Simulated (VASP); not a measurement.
# Al17N16 (a cell with a defect) in VASP: notebook

The runs below take Al17N16 (a cell with a defect) through single point, with PBE.

Program: VASP 6.6.1. These are calculated values, not measurements. Logs are shortened: lines on timing, memory, paths and dates and some standing lists are left out, and cuts for length are marked.

### Step 1. The cell of the first run

The cell holds a defect, 33 atoms: a = 7.627 Å, b = 7.627 Å, c = 7.627 Å, α = 109.47°, β = 109.47°, γ = 109.47°.

### Step 2. Single point, PBE

The input, INCAR:

```
SYSTEM = Al17N16
ALGO = Normal
EDIFF = 1E-6
ENCUT = 520
GGA = PE
ISIF = 2
ISMEAR = 0
LASPH = .TRUE.
LCHARG = .FALSE.
LREAL = Auto
LWAVE = .FALSE.
NBANDS = 88
NELM = 100
PREC = Accurate
SIGMA = 0.02
```

The input, KPOINTS:

```
Automatic mesh
0
Gamma
  2 2 2
  0.5 0.5 0.5
```

The input, POSCAR:

```
Al17N16
1.0
    4.4031742003     -4.4031742003     -4.4031742003
   -4.4031742003     -4.4031742003      4.4031742003
   -4.4031742003      4.4031742003     -4.4031742003
Al N
17 16
Direct
    0.2619275204      0.2492470091      0.5053042189
    0.2496421786      0.5188383189      0.2495641667
    0.2589805554      0.7531047715      0.0012154868
    0.0077278342      0.2489825408      0.7524061846
    0.2512673698      0.0020311483      0.7571577567
    0.0074839192      0.5020676901      0.4997100728
    0.0008765268      0.7534103465      0.2505843398
    0.7498992431      0.2541614184      0.0091974558
    1.0292812171      1.0691725528      1.0450652849
    0.6447737180      0.3631716410      0.6526171506
    0.7364166968      0.7599400677      0.4728108417
    0.4993201268      0.2455774972      0.2633043680
    0.7565878270      0.0054576537      0.2494875174
    0.4976118137      0.4986705954     -0.0035111034
    0.5030386942      0.7631016506      0.7516610403
    0.4781355232     -0.0090270106      0.4792843535
    0.8362764752      0.7237612811      0.7796125803
    0.0065846816      0.2524880801      0.5026238798
   -0.0020438664      0.5051359312      0.2502226689
    0.0409770297      0.8047704540      0.0364969662
    0.7602348551      0.2280304967      0.7608210231
   -0.0066331693     -0.0119531950      0.7564586020
    0.7641708792      0.5180579728      0.5129213375
    0.7491202596      0.7507932572      0.2377783509
    0.5001288615      0.2532873898      0.0095115474
    0.7568198187      0.0084803595      0.0061757720
    0.5230049722      0.5214870899      0.7629188279
    0.4986535622      0.7569891284      0.4968046687
    0.2697907114      0.2908686874      0.2723787308
    0.5076637667     -0.0095328956      0.2383737168
    0.2504592028      0.5020774558     -0.0028218279
    0.2520302285      0.7506052111      0.7502768116
    0.2347849422     -0.0107512212      0.5060881988
```

Potentials or basis: VASP PAW PBE potentials, release 64 (Al, N).

On the command line:

```bash
> cat potpaw_PBE.64/Al/POTCAR potpaw_PBE.64/N/POTCAR > POTCAR
> mpirun -np 1 vasp_std > vasp.out
```

OUTCAR:

```text
SYSTEM = Al17N16
   EDIFF = 1E-6
   ENCUT = 520
   GGA = PE
   ISIF = 2
   ISMEAR = 0
   LASPH = .TRUE.
   LREAL = Auto
   NELM = 100
   PREC = Accurate

 ion  position               nearest neighbor table
   1  0.262  0.249  0.505-  29 1.92  33 1.93  18 1.95  27 2.01  10 2.45   9 2.89  16 2.96  12 2.99
                            14 3.06   7 3.09   5 3.11   4 3.12  13 3.15   6 3.16  15 3.20   2 3.27
   2  0.250  0.519  0.250-  29 1.85  28 1.87  31 1.89  19 1.89   9 2.80  16 2.94   3 3.01   7 3.01
                            11 3.03   6 3.07   4 3.10   8 3.12  14 3.12  15 3.13  12 3.26   1 3.27
   3  0.259  0.753  0.001-  30 1.84  31 1.88  32 1.89  20 1.91  16 2.98  17 2.99   2 3.01  12 3.07
                             5 3.07  14 3.07  15 3.08  13 3.10   6 3.12   4 3.14   7 3.16
   4  0.008  0.249  0.752-  21 1.87  31 1.88  18 1.91  22 1.97   9 2.97  14 3.05   5 3.05  11 3.06
                             2 3.10  10 3.11   1 3.12  13 3.13   3 3.14   6 3.15   8 3.20  16 3.30
   5  0.251  0.002  0.757-  33 1.84  32 1.90  25 1.91  22 1.93   4 3.05  15 3.06   3 3.07  14 3.09
                             8 3.11   1 3.11   6 3.11  16 3.15  12 3.15   7 3.15   9 3.20  11 3.22
   6  0.007  0.502  0.500-  19 1.89  32 1.89  18 1.91  23 1.93   8 3.06   2 3.07  15 3.09  13 3.09
                             5 3.11   7 3.12   3 3.12   4 3.15   1 3.16  12 3.17  17 3.17  11 3.30
   7  0.001  0.753  0.251-  33 1.85  24 1.88  19 1.89  20 1.90  16 2.97   2 3.01  11 3.04   1 3.09
                            13 3.09   8 3.11   6 3.12  14 3.13   5 3.15   3 3.16   9 3.27  17 3.29
   8  0.750  0.254  0.009-  21 1.87  19 1.88  26 1.88  25 1.90   9 2.91  10 3.04  13 3.05   6 3.06
                            15 3.06  14 3.09   5 3.11   7 3.11   2 3.12  12 3.14   4 3.20  16 3.30
   9  0.029  0.069  0.045-  29 1.76  26 1.86  22 1.97  20 2.03  17 2.25   2 2.80   1 2.89   8 2.91
                            12 2.96   4 2.97  13 3.00   5 3.20   7 3.27  15 3.29
  10  0.645  0.363  0.653-  21 1.79  27 1.90  23 2.03  17 2.29  16 2.32   1 2.45  12 2.49   8 3.04
                             4 3.11  14 3.18   6 3.34
  11  0.736  0.760  0.473-  24 1.81  28 1.88  22 1.98  23 2.03  17 2.35  13 2.92  14 2.97   2 3.03
                             7 3.04  16 3.05   4 3.06  15 3.20   5 3.22  12 3.22   6 3.30
  12  0.499  0.246  0.263-  29 1.91  30 1.92  25 1.96  23 2.01  10 2.49  16 2.93   9 2.96   1 2.99
                             3 3.07  13 3.10   8 3.14   5 3.15   6 3.17  11 3.22  14 3.24   2 3.26
  13  0.757  0.005  0.249-  30 1.83  26 1.86  24 1.89  18 1.91  11 2.92   9 3.00   8 3.05   7 3.09
                             6 3.09   3 3.10  15 3.10  12 3.10   4 3.13   1 3.15  14 3.16  16 3.17
  14  0.498  0.499  0.996-  24 1.90  31 1.90  27 1.91  25 1.91  11 2.97   4 3.05   1 3.06   3 3.07
                             5 3.09   8 3.09   2 3.12   7 3.13  13 3.16  15 3.17  10 3.18  12 3.24
  15  0.503  0.763  0.752-  32 1.88  26 1.92  28 1.92  27 1.93  17 2.60   5 3.06   8 3.06   3 3.08
                             6 3.09  13 3.10  16 3.12   2 3.13  14 3.17  11 3.20   1 3.20   9 3.29
  16  0.478  0.991  0.479-  28 1.89  30 1.92  33 1.93  21 2.06  10 2.32  12 2.93   2 2.94   1 2.96
                             7 2.97   3 2.98  11 3.05  15 3.12   5 3.15  13 3.17   4 3.30   8 3.30
  17  0.836  0.724  0.780-  20 1.78  23 1.86  22 2.07   9 2.25  10 2.29  27 2.31  11 2.35  15 2.60
                             3 2.99   6 3.17   5 3.27   7 3.29
  18  0.007  0.252  0.503-  13 1.91   6 1.91   4 1.91   1 1.95
  19  0.998  0.505  0.250-   8 1.88   7 1.89   6 1.89   2 1.89
  20  0.041  0.805  0.036-  17 1.78   7 1.90   3 1.91   9 2.03
  21  0.760  0.228  0.761-  10 1.79   4 1.87   8 1.87  16 2.06
  22  0.993  0.988  0.756-   5 1.93   4 1.97   9 1.97  11 1.98  17 2.07
  23  0.764  0.518  0.513-  17 1.86   6 1.93  12 2.01  10 2.03  11 2.03
  24  0.749  0.751  0.238-  11 1.81   7 1.88  13 1.89  14 1.90
  25  0.500  0.253  0.010-   8 1.90  14 1.91   5 1.91  12 1.96
  26  0.757  0.008  0.006-  13 1.86   9 1.86   8 1.88  15 1.92
  27  0.523  0.521  0.763-  10 1.90  14 1.91  15 1.93   1 2.01  17 2.31
  28  0.499  0.757  0.497-   2 1.87  11 1.88  16 1.89  15 1.92
  29  0.270  0.291  0.272-   9 1.76   2 1.85  12 1.91   1 1.92
  30  0.508  0.990  0.238-  13 1.83   3 1.84  12 1.92  16 1.92
  31  0.250  0.502  0.997-   3 1.88   4 1.88   2 1.89  14 1.90
  32  0.252  0.751  0.750-  15 1.88   3 1.89   6 1.89   5 1.90
  33  0.235  0.989  0.506-   5 1.84   7 1.85   1 1.93  16 1.93

  LATTYP: Found a body centered cubic cell.
 ALAT       =     8.8063484006

  Lattice vectors:

 A1 = (   4.4031742003,  -4.4031742003,  -4.4031742003)
 A2 = (  -4.4031742003,  -4.4031742003,   4.4031742003)
 A3 = (  -4.4031742003,   4.4031742003,  -4.4031742003)

Analysis of symmetry for initial positions (statically):
=====================================================================
 Subroutine PRICEL returns:
 Original cell was already a primitive cell.

 Routine SETGRP: Setting up the symmetry group for a
 body centered cubic supercell.

 Subroutine GETGRP returns: Found  1 space group operations
 (whereof  1 operations were pure point group operations)
 out of a pool of 48 trial point group operations.

The static configuration has the point symmetry C_1 .

Analysis of symmetry for dynamics (positions and initial velocities):
[... 122 lines left out ...]

 Subroutine IBZKPT returns following result:
 ===========================================

 Found      4 irreducible k-points:

 Following reciprocal coordinates:
            Coordinates               Weight
  0.250000  0.250000  0.250000      2.000000
 -0.250000  0.250000  0.250000      2.000000
  0.250000 -0.250000  0.250000      2.000000
  0.250000  0.250000 -0.250000      2.000000
   k-points           NKPTS =      4   k-points in BZ     NKDIM =      4   number of bands    NBANDS=     88
   number of dos      NEDOS =    301   number of ions     NIONS =     33
   total plane-waves  NPLWV = 216000
   dimension x,y,z NGX =    60 NGY =   60 NGZ =   60
   dimension x,y,z NGXF=   120 NGYF=  120 NGZF=  120
   ions per type =              17  16
   NGX,Y,Z   is equivalent  to a cutoff of  13.08, 13.08, 13.08 a.u.
   NGXF,Y,Z  is equivalent  to a cutoff of  26.16, 26.16, 26.16 a.u.
 SYSTEM =  Al17N16
   PREC   = accura    normal or accurate (medium, high low for compatibility)
   ISTART =      0    job   : 0-new  1-cont  2-samecut
   ICHARG =      2    charge: 1-file 2-atom 10-const
   ISPIN  =      1    spin polarized calculation?
   LNONCOLLINEAR =      F non collinear calculations
   LSORBIT =      F    spin-orbit coupling
   LASPH  =      T    aspherical Exc in radial PAW
   ENCUT  =  520.0 eV  38.22 Ry    6.18 a.u.  14.18 14.18 14.18*2*pi/ulx,y,z
   NELM   =    100;   NELMIN=  2; NELMDL= -5     # of ELM steps
   EDIFF  = 0.1E-05   stopping-criterion for ELM
   LREAL  =      T    real-space projection
   EDIFFG = 0.1E-04   stopping-criterion for IOM
   NSW    =      0    number of steps for IOM
   IBRION =     -1    ionic relax: 0-MD 1-quasi-New 2-CG
   NFREE  =      0    steps in history (QN), initial steepest desc. (CG)
   ISIF   =      2    stress and relaxation
   ISYM   =      2    0-nonsym 1-usesym 2-fastsym
   POTIM  = 0.5000    time-step for ionic-motion
   TEBEG  =    0.0;   TEEND  =   0.0 temperature during run
   PSTRESS=    0.0 pullay stress
   NELECT =     131.0000    total number of electrons
   NUPDOWN=      -1.0000    fix difference up-down
   EMIN   =  10.00;   EMAX   =-10.00  energy-range for DOS
   EFERMI =   0.00;   METHOD = LEGACY
   ISMEAR =     0;   SIGMA  =   0.02  broadening in eV -4-tet -1-fermi 0-gaus
   EFERMI_NEDOS =   21; number of points for ismear=-14 and -15
   IALGO  =     38    algorithm
   IMIX   =      4    mixing-type and parameters
     AMIX     =   0.40;   BMIX     =  1.00
     AMIX_MAG =   1.60;   BMIX_MAG =  1.00
  volume/ion in A,a.u.               =      10.35        69.83
  Fermi-wavevector in a.u.,A,eV,Ry     =   1.189541  2.247906 19.252348  1.415008
  Thomas-Fermi vector in A             =   2.325646
   LORBIT       =      0    0 simple, 1 ext, 2 COOP (PROOUT), +10 PAW based schemes
   GGA     = PE    functional components
   LHFCALC =     F    Hartree Fock is set to
   AEXX    =    0.0000 exact exchange contribution
   IVDW    =     0    specifies the selected vdW correction
   LEPSILON=     F    determine dielectric tensor
   LRPA    =     F    only Hartree local field effects (RPA)
 non-spin polarized calculation
 Gauss-broadening in eV      SIGMA  =   0.02
  energy-cutoff  :      520.00
  volume of cell :      341.47
 maximum number of plane-waves:      9184
 NGX is ok and might be reduce to    60

 number of electron     131.0000000 magnetization

 Free energy of the ion-electron system (eV)
  ---------------------------------------------------
  ext. energy  EPLUGINS =         0.00000000
  ---------------------------------------------------
  free energy    TOTEN  =      -231.03139920 eV

  energy without entropy =     -231.03065877  energy(sigma->0) =     -231.03102899

 E-fermi :   9.8918     XC(G=0): -11.0236

 val. band max:        9.8633292841   @ k =  -0.2500   0.2500   0.2500
 cond. band min:       9.9203309093   @ k =   0.2500   0.2500  -0.2500
 fundamental gap:      0.0570016252
 Fermi energy:         9.8918300967

 k-point     1 :       0.2500    0.2500    0.2500
  band No.  band energies     occupation
      1      -8.5528      2.00000
      2      -8.1067      2.00000
      3      -8.0056      2.00000
      4      -7.9213      2.00000
      5      -7.1102      2.00000
      6      -6.9315      2.00000
[... 309 lines left out ...]
     76      12.8769      0.00000
     77      12.9698      0.00000
 [bands above 77 left out]

------------------------ aborting loop because EDIFF is reached ----------------------------------------

  FORCE on cell =-STRESS in cart. coord.  units (eV):
  Direction    XX          YY          ZZ          XY          YZ          ZX
  --------------------------------------------------------------------------------------
  -------------------------------------------------------------------------------------
  Total       23.3935153     18.0328072     21.7538187     11.7566967      2.7802898      4.9545726
  in kB      109.7611065     84.6089542    102.0677388     55.1617841     13.0449690     23.2465861
  external PRESSURE =      98.8125998 kB  Pullay stress =       0.0000000 kB

 VOLUME and BASIS-vectors are now :
 -----------------------------------------------------------------------------
  energy-cutoff  :      520.00
  volume of cell :      341.47
      direct lattice vectors                 reciprocal lattice vectors
     4.403174200 -4.403174200 -4.403174200     0.000000000 -0.113554444 -0.113554444
    -4.403174200 -4.403174200  4.403174200    -0.113554444 -0.113554444  0.000000000
    -4.403174200  4.403174200 -4.403174200    -0.113554444  0.000000000 -0.113554444

 POSITION                                       TOTAL-FORCE (eV/Angst)
 -----------------------------------------------------------------------------------
     -2.16911     -0.02585     -2.28078        -0.004411      0.003596      0.007934
     -2.28419     -2.28488      0.08644         0.000879      0.000139     -0.001930
     -2.18107     -4.45104      2.17036        -0.001378      0.001255      0.003755
     -4.37526      2.18264     -2.25069        -0.003234      0.007003     -0.003709
     -2.23647      2.21858     -4.43133        -0.001137      0.005277     -0.001354
     -4.37805     -0.04333     -0.02257        -0.005568      0.003441      0.002783
[... 25 lines left out ...]
     -5.49891     -1.11118     -1.10829        -0.001938      0.001080     -0.001759
     -5.55043     -3.16124      1.09364        -0.001747     -0.009533     -0.002137
 -----------------------------------------------------------------------------------
    total drift:                               -0.001979      0.004211      0.006546

  FREE ENERGIE OF THE ION-ELECTRON SYSTEM (eV)
  ---------------------------------------------------
  free  energy   TOTEN  =      -231.0313992014 eV

  energy  without entropy=     -231.0306587688  energy(sigma->0) =     -231.03102899
```

Wall time 3.1 min (1 thread of Intel Xeon Platinum 8559C (Emerald Rapids), shared host); peak memory 0.48 GiB.

What came out:

```yaml
Free_energy: -231.0314 eV
Pressure: 9.9 GPa
Largest_force: 0.026 eV/Å
Band_gap_on_the_k_mesh: zero (an odd number of electrons rules out a gap without spin polarisation)
```

Forces on the atoms (eV/Å):
```
Al  -0.004  0.004  0.008
Al   0.001  0.000 -0.002
Al  -0.001  0.001  0.004
Al  -0.003  0.007 -0.004
Al  -0.001  0.005 -0.001
Al  -0.006  0.003  0.003
Al  -0.002 -0.006  0.008
Al   0.003 -0.002  0.000
Al   0.013  0.011  0.014
Al  -0.008 -0.010  0.018
Al  -0.008  0.007 -0.010
Al   0.004 -0.007  0.005
Al   0.005 -0.001 -0.003
Al  -0.001 -0.004  0.004
Al   0.002 -0.003 -0.008
Al   0.006  0.009 -0.007
Al   0.010  0.002  0.015
N    0.001  0.002  0.001
N    0.001 -0.002  0.002
N   -0.003  0.003 -0.025
N    0.001  0.003 -0.011
N   -0.001 -0.011 -0.001
N    0.012  0.002  0.001
N    0.004 -0.006  0.001
N    0.003 -0.002  0.001
N   -0.006  0.002  0.002
N   -0.001  0.009  0.002
N   -0.002  0.002  0.004
N   -0.005 -0.007 -0.014
N   -0.008 -0.001 -0.002
N   -0.002 -0.001  0.000
N   -0.002  0.001 -0.002
N   -0.002 -0.010 -0.002
```

Stress tensor (GPa, compression positive):
```
10.98  5.52  2.32
 5.52  8.46  1.30
 2.32  1.30 10.21
```

Caveat: the k points lie up to 0.50 Å⁻¹ apart, too coarse for converged energies and pressures of a metal; an odd number of electrons without spin polarisation forces a metal; a magnetic or distorted state may lie lower.

### Step 3. Single point, PBE

The input, INCAR:

```
SYSTEM = Al17N16
PREC = Accurate ; ENCUT = 520
EDIFF = 1E-7 ; ISMEAR = 0
SIGMA = 0.02 ; LREAL = Auto
LASPH = .TRUE. ; NELM = 80
ALGO = Normal ; ISIF = 2
LWAVE = .FALSE. ; LCHARG = .FALSE.
GGA = PE ; NBANDS = 88
```

KPOINTS is that of step 2.

The input, POSCAR:

```
Al17N16
1.0
    4.4031742003     -4.4031742003     -4.4031742003
   -4.4031742003     -4.4031742003      4.4031742003
   -4.4031742003      4.4031742003     -4.4031742003
Al N
17 16
Direct
    0.2456075892      0.2462447432      0.5029384256
    0.2480967026      0.5093590210      0.2522778908
    0.2772372712      0.7576009597      0.0206968873
    0.0029714927      0.2568254056      0.7565280973
    0.2636183460      0.0116539791      0.7554307072
    0.0088653090      0.4906211750      0.4887192516
    0.0035356312      0.7556795050      0.2555723323
    0.7504803012      0.2587886484      0.0064828232
    1.0077028067      1.0393154556      1.0338221458
    0.6714535618      0.4366409123      0.6942507521
    0.7279529163      0.7548639570      0.4812512300
    0.4987397500      0.2481574542      0.2536920978
    0.7519759268      0.0048170931      0.2540273106
    0.4955374011      0.5005372033      0.0060610820
    0.5823967854      0.7528170245      0.7566723115
    0.4941613484      0.0078694366      0.4992864011
    0.9577374885      0.7401784149      0.7616947110
   -0.0005146287      0.2475732166      0.5029399018
    0.0011245297      0.5056485160      0.2484607581
    0.0449539335      0.7909893730      0.0386321304
    0.7508326606      0.2481835717      0.7556999448
    0.0080128558      0.0055101159      0.7557824989
    0.7588144025      0.4967894524      0.4848619207
    0.7494976010      0.7528099842      0.2454904010
    0.5018215041      0.2550154613      0.0074080648
    0.7525782195      0.0178229378      0.0152602411
    0.4735514438      0.4923653713      0.7557572898
    0.4900874691      0.7590226614      0.4945324443
    0.2608010603      0.2724969409      0.2670035176
    0.5125422928      0.0079171294      0.2585165720
    0.2501105907      0.5008164337      0.0057818516
    0.2108734421      0.7495942359      0.7543234378
    0.2468365889      0.0004767016      0.5051413818
```

Potentials or basis: VASP PAW PBE potentials, release 64 (Al, N).

On the command line:

```bash
> cat potpaw_PBE.64/Al/POTCAR potpaw_PBE.64/N/POTCAR > POTCAR
> mpirun -np 1 vasp_std > vasp.out
```

Run time: 4.1 min. Hardware: 1 thread of Intel Xeon Platinum 8559C (Emerald Rapids), shared host; peak memory 0.48 GiB.

It converged, with:

```yaml
Free_energy: -232.4251 eV
Pressure: 10.7 GPa
Largest_force: 0.255 eV/Å
Band_gap_on_the_k_mesh: zero (an odd number of electrons rules out a gap without spin polarisation)
```

Forces on the atoms (eV/Å):
```
Al  -0.002  0.012  0.028
Al   0.015  0.040 -0.009
Al   0.004  0.003 -0.055
Al  -0.009  0.014  0.019
Al   0.012 -0.058  0.019
Al   0.007  0.015  0.013
Al   0.006  0.000  0.001
Al  -0.004 -0.005  0.020
Al   0.000  0.002  0.041
Al  -0.087 -0.081 -0.060
Al   0.007  0.006 -0.019
Al   0.013 -0.009  0.021
Al  -0.022  0.028  0.009
Al   0.005  0.003 -0.004
Al   0.012  0.021 -0.017
Al  -0.009 -0.007 -0.007
Al   0.058 -0.206 -0.138
N   -0.007  0.015  0.010
N    0.000  0.006 -0.003
N    0.029  0.052  0.016
N   -0.012 -0.004  0.041
N   -0.006 -0.016  0.015
N   -0.003  0.018 -0.001
N   -0.008  0.018 -0.006
N    0.014 -0.015  0.019
N   -0.004  0.042  0.030
N   -0.003  0.024  0.029
N   -0.003  0.031 -0.009
N    0.014  0.034 -0.001
N   -0.023  0.020 -0.004
N    0.004  0.022 -0.019
N   -0.007  0.019  0.015
N    0.007 -0.043  0.009
```

Stress tensor (GPa, compression positive):
```
10.71  0.11  1.25
 0.11 10.73  2.79
 1.25  2.79 10.71
```

Levels at points of the mesh, in eV from the Fermi level:
```tsv
k point	band 61	band 62	band 63	band 64	band 65	band 66	band 67	band 68	band 69	band 70
(0.25, 0.25, 0.25)	-4.12	-4.07	-3.94	-3.81	-0.58	0.43	1.29	1.57	1.75	1.78
```

Caveat: the k points lie up to 0.50 Å⁻¹ apart, too coarse for converged energies and pressures of a metal; an odd number of electrons without spin polarisation forces a metal; a magnetic or distorted state may lie lower.

The gap in the log of VASP goes by the Fermi energy; the results here count the filled bands.